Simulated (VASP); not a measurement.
# Ag (Fm-3m) in VASP: notebook

Runs on Ag. Level: PBEsol. Tasks: single point, relaxation of cell and atoms.

Program: VASP 6.6.1. These are calculated values, not measurements. Logs are shortened: lines on timing, memory, paths and dates and some standing lists are left out, and cuts for length are marked.

## Step 1: The cell of the first run

It takes space group Fm-3m (No. 225, cubic). Conventional cell: a = 4.085 Å, b = 4.085 Å, c = 4.085 Å, α = 90.00°, β = 90.00°, γ = 90.00°. Ag (site symmetry m-3m) has 12 Ag at 2.89 Å within 3.8 Å.

## Step 2: Single point, PBEsol

File INCAR:

```
PREC = Accurate
ENCUT = 500
EDIFF = 1E-6
ISMEAR = 0
SIGMA = 0.1
LREAL = F
LASPH = T
NELM = 120
ALGO = Normal
ISIF = 2
LWAVE = F
LCHARG = F
GGA = PS
NBANDS = 12
GGA_COMPAT = F
```

File KPOINTS:

```
regular mesh
0
Gamma
  8 8 8
```

File POSCAR:

```
Ag
1.0
    0.0000000000      2.0427500000      2.0427500000
    2.0427500000      0.0000000000      2.0427500000
    2.0427500000      2.0427500000      0.0000000000
Ag
1
Direct
    0.0000000000      0.0000000000      0.0000000000
```

Potentials or basis: VASP PAW PBE potentials, release 64 (Ag).

Launch:

```console
$ cat potpaw_PBE.64/Ag/POTCAR > POTCAR
$ mpirun -np 1 vasp_std > vasp.out
```

OUTCAR:

```text
PREC = Accurate
   ENCUT = 500
   EDIFF = 1E-6
   ISMEAR = 0
   LREAL = F
   LASPH = T
   NELM = 120
   ISIF = 2
   GGA = PS

 ion  position               nearest neighbor table
   1  0.000  0.000  0.000-

  LATTYP: Found a face centered cubic cell.
 ALAT       =     4.0855000000

  Lattice vectors:

 A1 = (   0.0000000000,   2.0427500000,   2.0427500000)
 A2 = (   2.0427500000,   0.0000000000,   2.0427500000)
 A3 = (   2.0427500000,   2.0427500000,   0.0000000000)

Analysis of symmetry for initial positions (statically):
=====================================================================
 Subroutine PRICEL returns:
 Original cell was already a primitive cell.

 Routine SETGRP: Setting up the symmetry group for a
 face centered cubic supercell.

 Subroutine GETGRP returns: Found 48 space group operations
 (whereof 48 operations were pure point group operations)
 out of a pool of 48 trial point group operations.

The static configuration has the point symmetry O_h .

Analysis of symmetry for dynamics (positions and initial velocities):
=====================================================================
 Subroutine PRICEL returns:
 Original cell was already a primitive cell.

 Routine SETGRP: Setting up the symmetry group for a
 face centered cubic supercell.

 Subroutine GETGRP returns: Found 48 space group operations
 (whereof 48 operations were pure point group operations)
 out of a pool of 48 trial point group operations.

The dynamic configuration has the point symmetry O_h .

 Subroutine INISYM returns: Found 48 space group operations
 (whereof 48 operations are pure point group operations),
 and found     1 'primitive' translations

----------------------------------------------------------------------------------------

                                     Primitive cell

  volume of cell :      17.0481

  direct lattice vectors                    reciprocal lattice vectors
     0.000000000  2.042750000  2.042750000    -0.244768082  0.244768082  0.244768082
     2.042750000  0.000000000  2.042750000     0.244768082 -0.244768082  0.244768082
     2.042750000  2.042750000  0.000000000     0.244768082  0.244768082 -0.244768082

  length of vectors
     2.888884755  2.888884755  2.888884755     0.423950755  0.423950755  0.423950755

  position of ions in fractional coordinates (direct lattice)
     0.000000000  0.000000000  0.000000000

  ion indices of the primitive-cell ions
   primitive index   ion index
                 1           1

----------------------------------------------------------------------------------------

 KPOINTS: regular mesh

Automatic generation of k-mesh.
 Grid dimensions read from file:
 generate k-points for:    8    8    8

 Generating k-lattice:

  Cartesian coordinates                     Fractional coordinates (reciprocal lattice)
    -0.030596010  0.030596010  0.030596010     0.125000000  0.000000000  0.000000000
     0.030596010 -0.030596010  0.030596010     0.000000000  0.125000000  0.000000000
     0.030596010  0.030596010 -0.030596010     0.000000000  0.000000000  0.125000000

  Length of vectors
     0.052993844  0.052993844  0.052993844

  Shift w.r.t. Gamma in fractional coordinates (k-lattice)
     0.000000000  0.000000000  0.000000000

 Subroutine IBZKPT returns following result:
 ===========================================

 Found     29 irreducible k-points:

 Following reciprocal coordinates:
            Coordinates               Weight
  0.000000  0.000000  0.000000      1.000000
  0.125000  0.000000  0.000000      8.000000
  0.250000  0.000000  0.000000      8.000000
  0.375000  0.000000  0.000000      8.000000
  0.500000  0.000000  0.000000      4.000000
  0.125000  0.125000  0.000000      6.000000
[... 16 lines left out ...]
  0.500000  0.250000  0.125000     48.000000
 -0.375000  0.250000  0.125000     24.000000
 [... further k-points ...]
   k-points           NKPTS =     29   k-points in BZ     NKDIM =     29   number of bands    NBANDS=     12
   number of dos      NEDOS =    301   number of ions     NIONS =      1
   total plane-waves  NPLWV =  13824
   dimension x,y,z NGX =    24 NGY =   24 NGZ =   24
   dimension x,y,z NGXF=    48 NGYF=   48 NGZF=   48
   ions per type =               1
   NGX,Y,Z   is equivalent  to a cutoff of  13.81, 13.81, 13.81 a.u.
   NGXF,Y,Z  is equivalent  to a cutoff of  27.62, 27.62, 27.62 a.u.
 SYSTEM =  unknown system
   PREC   = accura    normal or accurate (medium, high low for compatibility)
   ISTART =      0    job   : 0-new  1-cont  2-samecut
   ICHARG =      2    charge: 1-file 2-atom 10-const
   ISPIN  =      1    spin polarized calculation?
   LNONCOLLINEAR =      F non collinear calculations
   LSORBIT =      F    spin-orbit coupling
   LASPH  =      T    aspherical Exc in radial PAW
   ENCUT  =  500.0 eV  36.75 Ry    6.06 a.u.   5.27  5.27  5.27*2*pi/ulx,y,z
   NELM   =    120;   NELMIN=  2; NELMDL= -5     # of ELM steps
   EDIFF  = 0.1E-05   stopping-criterion for ELM
   LREAL  =      F    real-space projection
   EDIFFG = 0.1E-04   stopping-criterion for IOM
   NSW    =      0    number of steps for IOM
   IBRION =     -1    ionic relax: 0-MD 1-quasi-New 2-CG
   NFREE  =      0    steps in history (QN), initial steepest desc. (CG)
   ISIF   =      2    stress and relaxation
   ISYM   =      2    0-nonsym 1-usesym 2-fastsym
   POTIM  = 0.5000    time-step for ionic-motion
   TEBEG  =    0.0;   TEEND  =   0.0 temperature during run
   PSTRESS=    0.0 pullay stress
   NELECT =      11.0000    total number of electrons
   NUPDOWN=      -1.0000    fix difference up-down
   EMIN   =  10.00;   EMAX   =-10.00  energy-range for DOS
   EFERMI =   0.00;   METHOD = LEGACY
   ISMEAR =     0;   SIGMA  =   0.10  broadening in eV -4-tet -1-fermi 0-gaus
   EFERMI_NEDOS =   21; number of points for ismear=-14 and -15
   IALGO  =     38    algorithm
   IMIX   =      4    mixing-type and parameters
     AMIX     =   0.40;   BMIX     =  1.00
     AMIX_MAG =   1.60;   BMIX_MAG =  1.00
  volume/ion in A,a.u.               =      17.05       115.05
  Fermi-wavevector in a.u.,A,eV,Ry     =   1.414644  2.673290 27.228221  2.001218
  Thomas-Fermi vector in A             =   2.536165
   LORBIT       =      0    0 simple, 1 ext, 2 COOP (PROOUT), +10 PAW based schemes
   GGA     = PS    functional components
   LHFCALC =     F    Hartree Fock is set to
   AEXX    =    0.0000 exact exchange contribution
   IVDW    =     0    specifies the selected vdW correction
   LEPSILON=     F    determine dielectric tensor
   LRPA    =     F    only Hartree local field effects (RPA)
 non-spin polarized calculation
 Gauss-broadening in eV      SIGMA  =   0.10
  energy-cutoff  :      500.00
  volume of cell :       17.05
 maximum number of plane-waves:       445
 NGX is ok and might be reduce to    24

 number of electron      10.9999999 magnetization

 Free energy of the ion-electron system (eV)
  ---------------------------------------------------
  ext. energy  EPLUGINS =         0.00000000
  ---------------------------------------------------
  free energy    TOTEN  =        -3.27621900 eV

  energy without entropy =       -3.27318469  energy(sigma->0) =       -3.27470184

 E-fermi :   8.0270     XC(G=0): -12.4117

 val. band max:        7.9523881223   @ k =   0.5000   0.2500   0.1250
 cond. band min:       8.4318103777   @ k =   0.5000   0.3750   0.1250
 fundamental gap:      0.4794222554
 Fermi energy:         8.0269568142

 k-point     1 :       0.0000    0.0000    0.0000
  band No.  band energies     occupation
      1       0.4025      2.00000
      2       3.4703      2.00000
      3       3.4703      2.00000
      4       3.4703      2.00000
      5       4.5182      2.00000
      6       4.5182      2.00000
      7      24.2187      0.00000
      8      27.7930      0.00000
      9      27.7930      0.00000
     10      27.7930      0.00000
     11      32.6117      0.00000
     12      33.7405      0.00000

 k-point     2 :       0.1250    0.0000    0.0000
  band No.  band energies     occupation
      1       0.8744      2.00000
      2       3.3795      2.00000
      3       3.5892      2.00000
      4       3.5892      2.00000
      5       4.4831      2.00000
      6       4.4831      2.00000
      7      23.7477      0.00000
      8      25.3390      0.00000
      9      27.9590      0.00000
     10      27.9590      0.00000
     11      31.6528      0.00000
     12      33.0700      0.00000

 k-point     3 :       0.2500    0.0000    0.0000
  band No.  band energies     occupation
      1       1.8099      2.00000
      2       3.6730      2.00000
      3       3.6730      2.00000
      4       3.6769      2.00000
      5       4.6416      2.00000
      6       4.6416      2.00000
      7      19.3400      0.00000
      8      24.8113      0.00000
      9      27.8368      0.00000
     10      27.8368      0.00000
     11      31.0922      0.00000
     12      31.4998      0.00000

 k-point     4 :       0.3750    0.0000    0.0000
  band No.  band energies     occupation
      1       1.9257      2.00000
      2       3.5313      2.00000
      3       3.5313      2.00000
      4       5.0888      2.00000
      5       5.0888      2.00000
      6       5.7214      2.00000
      7      14.6852      0.00000
      8      23.8841      0.00000
      9      26.6998      0.00000
     10      26.6998      0.00000
     11      31.0358      0.00000
     12      31.0358      0.00000

 k-point     5 :       0.5000    0.0000    0.0000
  band No.  band energies     occupation
      1       1.8474      2.00000
      2       3.4495      2.00000
      3       3.4495      2.00000
      4       5.3182      2.00000
      5       5.3182      2.00000
      6       7.7747      1.99964
      7      11.8211      0.00000
      8      23.4527      0.00000
      9      26.0469      0.00000
     10      26.0469      0.00000
     11      31.0557      0.00000
     12      31.0557      0.00000

 k-point     6 :       0.1250    0.1250    0.0000
  band No.  band energies     occupation
      1       1.0337      2.00000
      2       3.2239      2.00000
      3       3.7057      2.00000
      4       3.7057      2.00000
      5       4.2901      2.00000
      6       4.6255      2.00000
      7      24.4440      0.00000
      8      26.0752      0.00000
      9      26.2259      0.00000
     10      26.2259      0.00000
     11      32.4365      0.00000
     12      33.3942      0.00000

 k-point     7 :       0.2500    0.1250    0.0000
  band No.  band energies     occupation
      1       1.8975      2.00000
      2       3.0679      2.00000
      3       3.7600      2.00000
      4       3.8973      2.00000
      5       4.5082      2.00000
      6       4.7961      2.00000
      7      21.2650      0.00000
      8      24.7457      0.00000
      9      24.9745      0.00000
     10      27.3325      0.00000
     11      30.0072      0.00000
     12      33.2141      0.00000

 k-point     8 :       0.3750    0.1250    0.0000
  band No.  band energies     occupation
      1       2.2085      2.00000
      2       3.4626      2.00000
      3       3.7599      2.00000
      4       3.8246      2.00000
      5       5.1693      2.00000
      6       5.9880      2.00000
      7      16.4448      0.00000
      8      23.8309      0.00000
      9      24.2430      0.00000
     10      25.8898      0.00000
     11      32.1896      0.00000
     12      32.9440      0.00000
[... 166 lines left out ...]
 k-point    20 :      -0.3750    0.3750    0.0000
  band No.  band energies     occupation
      1       2.2519      2.00000
      2       2.6760      2.00000
      3       4.1821      2.00000
      4       4.7383      2.00000
      5       5.2408      2.00000
      6      12.4875      0.00000
      7      13.4466      0.00000
      8      15.3512      0.00000
      9      20.9495      0.00000
     10      25.0378      0.00000
     11      32.2526      0.00000
     12      35.5471      0.00000

 k-point    21 :       0.5000    0.5000    0.0000
  band No.  band energies     occupation
      1       1.8136      2.00000
      2       1.9588      2.00000
      3       5.2881      2.00000
      4       5.5263      2.00000
      5       5.5263      2.00000
      6       9.7750      0.00000
      7      14.9534      0.00000
      8      18.8364      0.00000
      9      18.8364      0.00000
     10      25.3982      0.00000
     11      25.4544      0.00000
     12      37.7964      0.00000

 k-point    22 :       0.3750    0.2500    0.1250
  band No.  band energies     occupation
      1       2.6174      2.00000
      2       2.8306      2.00000
      3       3.5470      2.00000
      4       4.3443      2.00000
      5       4.5366      2.00000
      6       5.8018      2.00000
      7      20.0668      0.00000
      8      20.4239      0.00000
      9      24.4441      0.00000
     10      27.5665      0.00000
     11      29.4856      0.00000
     12      32.6430      0.00000

 k-point    23 :       0.5000    0.2500    0.1250
  band No.  band energies     occupation
      1       2.5734      2.00000
      2       3.1592      2.00000
      3       3.4874      2.00000
      4       4.2532      2.00000
      5       5.0254      2.00000
      6       7.9524      1.70837
      7      15.5636      0.00000
      8      19.9715      0.00000
      9      22.2934      0.00000
     10      27.2844      0.00000
     11      30.7692      0.00000
     12      34.2219      0.00000

 k-point    24 :      -0.3750    0.2500    0.1250
  band No.  band energies     occupation
      1       2.5173      2.00000
      2       3.0141      2.00000
      3       3.8942      2.00000
      4       4.0776      2.00000
      5       5.2412      2.00000
      6      10.4917      0.00000
      7      12.1567      0.00000
      8      20.6016      0.00000
      9      20.7806      0.00000
     10      26.6823      0.00000
     11      31.4515      0.00000
     12      35.4995      0.00000

 [... further k-points ...]
[... 5 lines left out ...]
  --------------------------------------------------------------------------------------
  -------------------------------------------------------------------------------------
  Total       -0.2287696     -0.2287696     -0.2287696     -0.0000000      0.0000000      0.0000000
  in kB      -21.4997462    -21.4997462    -21.4997462     -0.0000000      0.0000000      0.0000000
  external PRESSURE =     -21.4997462 kB  Pullay stress =       0.0000000 kB

 VOLUME and BASIS-vectors are now :
 -----------------------------------------------------------------------------
  energy-cutoff  :      500.00
  volume of cell :       17.05
      direct lattice vectors                 reciprocal lattice vectors
     0.000000000  2.042750000  2.042750000    -0.244768082  0.244768082  0.244768082
     2.042750000  0.000000000  2.042750000     0.244768082 -0.244768082  0.244768082
     2.042750000  2.042750000  0.000000000     0.244768082  0.244768082 -0.244768082

 POSITION                                       TOTAL-FORCE (eV/Angst)
 -----------------------------------------------------------------------------------
      0.00000      0.00000      0.00000         0.000000      0.000000      0.000000
 -----------------------------------------------------------------------------------
    total drift:                               -0.000000      0.000000     -0.000000

  FREE ENERGIE OF THE ION-ELECTRON SYSTEM (eV)
  ---------------------------------------------------
  free  energy   TOTEN  =        -3.2762189966 eV

  energy  without entropy=       -3.2731846866  energy(sigma->0) =       -3.27470184
```

It took 5.2 s on 1 thread of Intel Xeon 8481C, shared host; peak memory 0.13 GiB.

Results:

| Property | Result |
| --- | --- |
| Free energy | -3.2762 eV |
| Pressure | -2.1 GPa |
| Band gap on the k mesh | zero (an odd number of electrons rules out a gap without spin polarisation) |

Caveat: the PAW data sets were made with another functional, which shifts forces and pressure a little.

## Step 3: Relaxation of cell and atoms, PBEsol

File INCAR:

```
PREC = Accurate ; ENCUT = 500
EDIFF = 1E-7 ; ISMEAR = 0
SIGMA = 0.1 ; LREAL = False
LASPH = True ; NELM = 120
ALGO = Normal ; ISIF = 3
LWAVE = False ; LCHARG = False
GGA = PS ; IBRION = 2
NSW = 100 ; EDIFFG = -0.002
GGA_COMPAT = False ; NELMIN = 4
```

File KPOINTS:

```
Automatic mesh
0
Gamma
  18 18 18
```

POSCAR is that of step 2.

Potentials or basis: VASP PAW PBE potentials, release 64 (Ag).

Launch:

```console
$ cat potpaw_PBE.64/Ag/POTCAR > POTCAR
$ mpirun -np 1 vasp_std > vasp.out
```

It took 50 s on 1 thread of Intel Xeon 8481C, shared host; peak memory 0.17 GiB.

Results (log left out):

```
Free energy                           : -3.3123 eV
Relaxed volume                        : 16.63 Å³/atom
Relaxed cell                          : a = 2.865 Å, b = 2.865 Å, c = 2.865 Å, α = 60.00°, β = 60.00°, γ = 60.00°
Space group after relaxing (to 0.1 Å) : Fm-3m (No. 225)
Energy gained by relaxing             : 3.6 meV/atom
Ionic steps                           : 3
Pressure after relaxing               : 0.0 GPa
Band gap on the k mesh                : zero (an odd number of electrons rules out a gap without spin polarisation)
```

Step by step:
```tsv
step	energy change (eV)	largest force (eV/Å)	pressure (GPa)	volume (Å³)
1	0.0000	0.0000	-2.72	17.05
2	-0.0017	0.0000	2.19	16.34
3	-0.0036	0.0000	0.00	16.63
```

Final structure:
```xyz
1
Lattice="0.0000 2.0261 2.0261 2.0261 0.0000 2.0261 2.0261 2.0261 0.0000" Properties=species:S:1:pos:R:3 pbc="T T T"
Ag    0.0000    0.0000    0.0000
```

Levels at points of the mesh, in eV from the Fermi level:
| k point | band 3 | band 4 | band 5 | band 6 | band 7 | band 8 | band 9 |
| --- | --- | --- | --- | --- | --- | --- | --- |
| (0.00, 0.00, 0.00) | -4.81 | -4.81 | -3.72 | -3.72 | 16.09 | 19.80 | 19.80 |
| (0.50, 0.00, 0.00) | -4.83 | -2.88 | -2.88 | -0.48 | 3.77 | 15.32 | 18.12 |
| (0.50, 0.50, 0.00) | -2.91 | -2.67 | -2.67 | 1.57 | 6.96 | 10.77 | 10.77 |

Caveat: the PAW data sets were made with another functional, which shifts forces and pressure a little.

The gap in the log of VASP goes by the Fermi energy; the results here count the filled bands.